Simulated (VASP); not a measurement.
# CaSi6 (Pm-3m) in VASP: single point with PBE

Aim: the single point of CaSi6 with PBE.

Everything below comes from runs of VASP 6.6.1. Logs are shortened: lines on timing, memory, paths and dates and some standing lists are left out, and cuts for length are marked.

## (1) The cell of the first run

It takes space group Pm-3m (No. 221, cubic). Conventional cell: a = 4.958 Å, b = 4.958 Å, c = 4.958 Å, α = 90.00°, β = 90.00°, γ = 90.00°. Within 5.0 Å of Ca (site symmetry m-3m) lie 24 Si at 3.65 Å and 6 Ca at 4.96 Å. Within 2.7 Å of Si (site symmetry 4mm) lie 5 Si at 2.05 Å.

## (2) Single point, PBE

Input file INCAR:

```
SYSTEM = CaSi6
ALGO = Normal ; EDIFF = 1E-6
ENCUT = 500 ; GGA = PE
GGA_COMPAT = .False. ; ISIF = 2
ISMEAR = -1 ; LASPH = .True.
LCHARG = .False. ; LREAL = .False.
LWAVE = .False. ; NBANDS = 26
NELM = 120 ; PREC = Accurate
SIGMA = 0.1
```

Input file KPOINTS:

```
k-points
0
Gamma
  7 7 7
  0 0 0
```

Input file POSCAR:

```
CaSi6
1.0
    4.9576820000      0.0000000000      0.0000000000
    0.0000000000      4.9576820000      0.0000000000
    0.0000000000      0.0000000000      4.9576820000
Ca Si
1 6
Direct
    0.0000000000      0.0000000000      0.0000000000
    0.5000000000      0.5000000000      0.2070000000
    0.5000000000      0.5000000000      0.7930000000
    0.2070000000      0.5000000000      0.5000000000
    0.7930000000      0.5000000000      0.5000000000
    0.5000000000      0.2070000000      0.5000000000
    0.5000000000      0.7930000000      0.5000000000
```

Potentials or basis: VASP PAW PBE potentials, release 64 (Ca_sv, Si).

Run with:

```bash
> cat potpaw_PBE.64/Ca_sv/POTCAR potpaw_PBE.64/Si/POTCAR > POTCAR
> mpirun -np 1 vasp_std > vasp.out
```

OUTCAR:

```text
SYSTEM = CaSi6
   EDIFF = 1E-6
   ENCUT = 500
   GGA = PE
   ISIF = 2
   ISMEAR = -1
   LASPH = .True.
   LREAL = .False.
   NELM = 120
   PREC = Accurate

 ion  position               nearest neighbor table
   1  0.000  0.000  0.000-
   2  0.500  0.500  0.207-   3 2.05   4 2.05   5 2.05   6 2.05   7 2.05   3 2.91
   3  0.500  0.500  0.793-   2 2.05   4 2.05   5 2.05   6 2.05   7 2.05   2 2.91
   4  0.207  0.500  0.500-   5 2.05   3 2.05   2 2.05   6 2.05   7 2.05   5 2.91
   5  0.793  0.500  0.500-   4 2.05   3 2.05   2 2.05   6 2.05   7 2.05   4 2.91
   6  0.500  0.207  0.500-   7 2.05   3 2.05   4 2.05   5 2.05   2 2.05   7 2.91
   7  0.500  0.793  0.500-   6 2.05   3 2.05   4 2.05   5 2.05   2 2.05   6 2.91

  LATTYP: Found a simple cubic cell.
 ALAT       =     4.9576820000

  Lattice vectors:

 A1 = (   4.9576820000,   0.0000000000,   0.0000000000)
 A2 = (   0.0000000000,   4.9576820000,   0.0000000000)
 A3 = (   0.0000000000,   0.0000000000,   4.9576820000)

Analysis of symmetry for initial positions (statically):
=====================================================================
 Subroutine PRICEL returns:
 Original cell was already a primitive cell.

 Routine SETGRP: Setting up the symmetry group for a
 simple cubic supercell.

 Subroutine GETGRP returns: Found 48 space group operations
 (whereof 48 operations were pure point group operations)
 out of a pool of 48 trial point group operations.

The static configuration has the point symmetry O_h .

Analysis of symmetry for dynamics (positions and initial velocities):
=====================================================================
 Subroutine PRICEL returns:
 Original cell was already a primitive cell.

 Routine SETGRP: Setting up the symmetry group for a
 simple cubic supercell.

 Subroutine GETGRP returns: Found 48 space group operations
 (whereof 48 operations were pure point group operations)
 out of a pool of 48 trial point group operations.

The dynamic configuration has the point symmetry O_h .

 Subroutine INISYM returns: Found 48 space group operations
 (whereof 48 operations are pure point group operations),
 and found     1 'primitive' translations

----------------------------------------------------------------------------------------

                                     Primitive cell

  volume of cell :     121.8529

  direct lattice vectors                    reciprocal lattice vectors
     4.957682000  0.000000000  0.000000000     0.201707169  0.000000000  0.000000000
     0.000000000  4.957682000  0.000000000     0.000000000  0.201707169  0.000000000
     0.000000000  0.000000000  4.957682000     0.000000000  0.000000000  0.201707169

  length of vectors
     4.957682000  4.957682000  4.957682000     0.201707169  0.201707169  0.201707169

  position of ions in fractional coordinates (direct lattice)
     0.000000000  0.000000000  0.000000000
     0.500000000  0.500000000  0.207000000
     0.500000000  0.500000000  0.793000000
     0.207000000  0.500000000  0.500000000
     0.793000000  0.500000000  0.500000000
     0.500000000  0.207000000  0.500000000
     0.500000000  0.793000000  0.500000000

  ion indices of the primitive-cell ions
   primitive index   ion index
                 1           1
                 2           2
                 3           3
                 4           4
                 5           5
                 6           6
                 7           7

----------------------------------------------------------------------------------------

 KPOINTS: k-points

Automatic generation of k-mesh.
 Grid dimensions read from file:
 generate k-points for:    7    7    7

 Generating k-lattice:

  Cartesian coordinates                     Fractional coordinates (reciprocal lattice)
     0.028815310  0.000000000  0.000000000     0.142857143  0.000000000  0.000000000
     0.000000000  0.028815310  0.000000000     0.000000000  0.142857143  0.000000000
     0.000000000  0.000000000  0.028815310     0.000000000  0.000000000  0.142857143

  Length of vectors
     0.028815310  0.028815310  0.028815310

  Shift w.r.t. Gamma in fractional coordinates (k-lattice)
     0.000000000  0.000000000  0.000000000

 Subroutine IBZKPT returns following result:
 ===========================================

 Found     20 irreducible k-points:

 Following reciprocal coordinates:
            Coordinates               Weight
  0.000000  0.000000  0.000000      1.000000
  0.142857  0.000000  0.000000      6.000000
  0.285714  0.000000  0.000000      6.000000
  0.428571  0.000000  0.000000      6.000000
  0.142857  0.142857  0.000000     12.000000
  0.285714  0.142857  0.000000     24.000000
[... 12 lines left out ...]
  0.428571  0.428571  0.285714     24.000000
  0.428571  0.428571  0.428571      8.000000
   k-points           NKPTS =     20   k-points in BZ     NKDIM =     20   number of bands    NBANDS=     26
   number of dos      NEDOS =    301   number of ions     NIONS =      7
   total plane-waves  NPLWV =  46656
   dimension x,y,z NGX =    36 NGY =   36 NGZ =   36
   dimension x,y,z NGXF=    72 NGYF=   72 NGZF=   72
   ions per type =               1   6
   NGX,Y,Z   is equivalent  to a cutoff of  12.07, 12.07, 12.07 a.u.
   NGXF,Y,Z  is equivalent  to a cutoff of  24.14, 24.14, 24.14 a.u.
 SYSTEM =  CaSi6
   PREC   = accura    normal or accurate (medium, high low for compatibility)
   ISTART =      0    job   : 0-new  1-cont  2-samecut
   ICHARG =      2    charge: 1-file 2-atom 10-const
   ISPIN  =      1    spin polarized calculation?
   LNONCOLLINEAR =      F non collinear calculations
   LSORBIT =      F    spin-orbit coupling
   LASPH  =      T    aspherical Exc in radial PAW
   ENCUT  =  500.0 eV  36.75 Ry    6.06 a.u.   9.04  9.04  9.04*2*pi/ulx,y,z
   NELM   =    120;   NELMIN=  2; NELMDL= -5     # of ELM steps
   EDIFF  = 0.1E-05   stopping-criterion for ELM
   LREAL  =      F    real-space projection
   EDIFFG = 0.1E-04   stopping-criterion for IOM
   NSW    =      0    number of steps for IOM
   IBRION =     -1    ionic relax: 0-MD 1-quasi-New 2-CG
   NFREE  =      0    steps in history (QN), initial steepest desc. (CG)
   ISIF   =      2    stress and relaxation
   ISYM   =      2    0-nonsym 1-usesym 2-fastsym
   POTIM  = 0.5000    time-step for ionic-motion
   TEBEG  =    0.0;   TEEND  =   0.0 temperature during run
   PSTRESS=    0.0 pullay stress
   NELECT =      34.0000    total number of electrons
   NUPDOWN=      -1.0000    fix difference up-down
   EMIN   =  10.00;   EMAX   =-10.00  energy-range for DOS
   EFERMI =   0.00;   METHOD = LEGACY
   ISMEAR =    -1;   SIGMA  =   0.10  broadening in eV -4-tet -1-fermi 0-gaus
   EFERMI_NEDOS =   21; number of points for ismear=-14 and -15
   IALGO  =     38    algorithm
   IMIX   =      4    mixing-type and parameters
     AMIX     =   0.40;   BMIX     =  1.00
     AMIX_MAG =   1.60;   BMIX_MAG =  1.00
  volume/ion in A,a.u.               =      17.41       117.47
  Fermi-wavevector in a.u.,A,eV,Ry     =   1.069767  2.021566 15.570522  1.144401
  Thomas-Fermi vector in A             =   2.205456
   LORBIT       =      0    0 simple, 1 ext, 2 COOP (PROOUT), +10 PAW based schemes
   GGA     = PE    functional components
   LHFCALC =     F    Hartree Fock is set to
   AEXX    =    0.0000 exact exchange contribution
   IVDW    =     0    specifies the selected vdW correction
   LEPSILON=     F    determine dielectric tensor
   LRPA    =     F    only Hartree local field effects (RPA)
 non-spin polarized calculation
  energy-cutoff  :      500.00
  volume of cell :      121.85
 maximum number of plane-waves:      3116
   NGX = 19   NGY = 19   NGZ = 19

 number of electron      33.9999998 magnetization

 Free energy of the ion-electron system (eV)
  ---------------------------------------------------
  ext. energy  EPLUGINS =         0.00000000
  ---------------------------------------------------
  free energy    TOTEN  =       -20.36727209 eV

  energy without entropy =      -20.26399534  energy(sigma->0) =      -20.31563371

 E-fermi :   7.9126     XC(G=0):  -9.8978

 val. band max:        7.8842100768   @ k =   0.4286   0.1429   0.1429
 cond. band min:       7.9353804174   @ k =   0.4286   0.4286   0.2857
 fundamental gap:      0.0511703406
 Fermi energy:         7.9125876365

 k-point     1 :       0.0000    0.0000    0.0000
  band No.  band energies     occupation
      1     -34.4933      2.00000
      2     -15.4707      2.00000
      3     -15.4707      2.00000
      4     -15.4707      2.00000
      5      -9.3458      2.00000
      6      -2.0243      2.00000
[... 18 lines left out ...]
     25      10.4441      0.00000
     26      10.4441      0.00000

 k-point     2 :       0.1429    0.0000    0.0000
  band No.  band energies     occupation
      1     -34.4933      2.00000
      2     -15.4721      2.00000
      3     -15.4706      2.00000
      4     -15.4706      2.00000
      5      -9.3089      2.00000
      6      -2.6965      2.00000
[... 18 lines left out ...]
     25      10.6768      0.00000
     26      10.6768      0.00000

 k-point     3 :       0.2857    0.0000    0.0000
  band No.  band energies     occupation
      1     -34.4932      2.00000
      2     -15.4751      2.00000
      3     -15.4703      2.00000
      4     -15.4703      2.00000
      5      -9.2213      2.00000
      6      -3.5069      2.00000
[... 456 lines left out ...]
 k-point    19 :       0.4286    0.4286    0.2857
  band No.  band energies     occupation
      1     -34.4929      2.00000
      2     -15.4754      2.00000
      3     -15.4753      2.00000
      4     -15.4730      2.00000
      5      -8.8343      2.00000
      6      -3.7164      2.00000
[... 18 lines left out ...]
     25      10.6849      0.00000
     26      10.6853      0.00000

 k-point    20 :       0.4286    0.4286    0.4286
  band No.  band energies     occupation
      1     -34.4929      2.00000
      2     -15.4750      2.00000
      3     -15.4750      2.00000
      4     -15.4750      2.00000
      5      -8.7593      2.00000
      6      -3.6728      2.00000
[... 18 lines left out ...]
     25      10.8290      0.00000
     26      10.8838      0.00000

------------------------ aborting loop because EDIFF is reached ----------------------------------------

  FORCE on cell =-STRESS in cart. coord.  units (eV):
  Direction    XX          YY          ZZ          XY          YZ          ZX
  --------------------------------------------------------------------------------------
  -------------------------------------------------------------------------------------
  Total       43.2664829     43.2664829     43.2664829      0.0000000      0.0000000     -0.0000000
  in kB      568.8872179    568.8872179    568.8872179      0.0000000      0.0000000     -0.0000000
  external PRESSURE =     568.8872179 kB  Pullay stress =       0.0000000 kB

 VOLUME and BASIS-vectors are now :
 -----------------------------------------------------------------------------
  energy-cutoff  :      500.00
  volume of cell :      121.85
      direct lattice vectors                 reciprocal lattice vectors
     4.957682000  0.000000000  0.000000000     0.201707169  0.000000000  0.000000000
     0.000000000  4.957682000  0.000000000     0.000000000  0.201707169  0.000000000
     0.000000000  0.000000000  4.957682000     0.000000000  0.000000000  0.201707169

 POSITION                                       TOTAL-FORCE (eV/Angst)
 -----------------------------------------------------------------------------------
      0.00000      0.00000      0.00000         0.000000      0.000000     -0.000000
      2.47884      2.47884      1.02624         0.000000     -0.000000     -8.510557
      2.47884      2.47884      3.93144         0.000000      0.000000      8.510557
      1.02624      2.47884      2.47884        -8.510557      0.000000      0.000000
      3.93144      2.47884      2.47884         8.510557     -0.000000     -0.000000
      2.47884      1.02624      2.47884         0.000000     -8.510557      0.000000
      2.47884      3.93144      2.47884         0.000000      8.510557     -0.000000
 -----------------------------------------------------------------------------------
    total drift:                               -0.000000      0.000000      0.000000

  FREE ENERGIE OF THE ION-ELECTRON SYSTEM (eV)
  ---------------------------------------------------
  free  energy   TOTEN  =       -20.3672720910 eV

  energy  without entropy=      -20.2639953356  energy(sigma->0) =      -20.31563371
```

Wall time 37 s (1 thread of Intel Xeon 8481C, shared host); peak memory 0.22 GiB.

Results:

| Item | Value |
| --- | --- |
| Free energy | -20.3673 eV |
| Pressure | 56.9 GPa |
| Largest force | 8.511 eV/Å |
| Band gap on the k mesh | zero (bands 17 and 18 overlap by 1.66 eV) |

Forces in eV/Å, atoms in the order of the input:
```
Ca   0.000  0.000  0.000
Si   0.000  0.000 -8.511
Si   0.000  0.000  8.511
Si  -8.511  0.000  0.000
Si   8.511  0.000  0.000
Si   0.000 -8.511  0.000
Si   0.000  8.511  0.000
```

Levels at points of the mesh, in eV from the Fermi level:
```
           k point  band 14  band 15  band 16  band 17  band 18  band 19  band 20  band 21
(0.00, 0.00, 0.00)    -3.91    -0.78    -0.78    -0.78     0.40     0.40     0.40     0.91
```

Caveat: the cell stands under pressure; forces of over 1 eV/Å act on the atoms, so gaps and moduli don't describe the material at rest.

The gap in the log of VASP goes by the Fermi energy; the results here count the filled bands.